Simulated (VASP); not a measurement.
BaHfO3, 5 atoms in the cell. It takes space group Pm-3m (No. 221, cubic). The conventional cell has a = 4.218 Å, b = 4.218 Å, c = 4.218 Å, α = 90.00°, β = 90.00°, γ = 90.00°. Within 3.9 Å of Ba (site symmetry m-3m) lie 12 O at 2.98 Å and 8 Hf at 3.65 Å. Hf (site symmetry m-3m) has 6 O at 2.11 Å within 2.8 Å. O (site symmetry 4/mmm) has 2 Hf at 2.11 Å within 2.8 Å. 

```yaml
Program: VASP 6.6.1
Task: single point
Functional: r2SCAN
Potentials_or_basis: VASP PAW PBE potentials, release 64 (Ba_sv, Hf_pv, O)
Cutoff: 660 eV
k_mesh: 6 × 6 × 6
Occupations: gaussian, width 0.01 eV
Spin: no spin polarisation
Dipole_correction: no
Further_INCAR_settings: ALGO = Normal; EDIFF = 1e-06; NBANDS = 27
```

Potentials or basis: VASP PAW PBE potentials, release 64 (Ba_sv, Hf_pv, O).

Run with:

```bash
$ cat potpaw_PBE.64/Ba_sv/POTCAR potpaw_PBE.64/Hf_pv/POTCAR potpaw_PBE.64/O/POTCAR > POTCAR
$ cp INCAR.step1 INCAR
$ mpirun -np 1 vasp_std > vasp.out
$ cp INCAR.step2 INCAR
$ mpirun -np 1 vasp_std > vasp.out
```

Hardware: 1 thread of Intel Xeon 8481C, on a shared host.

Estimate the wall time of this run.

It took 3 min on 1 thread of Intel Xeon 8481C, with other jobs on the host, peak memory 0.26 GiB. Counts: k points 20.
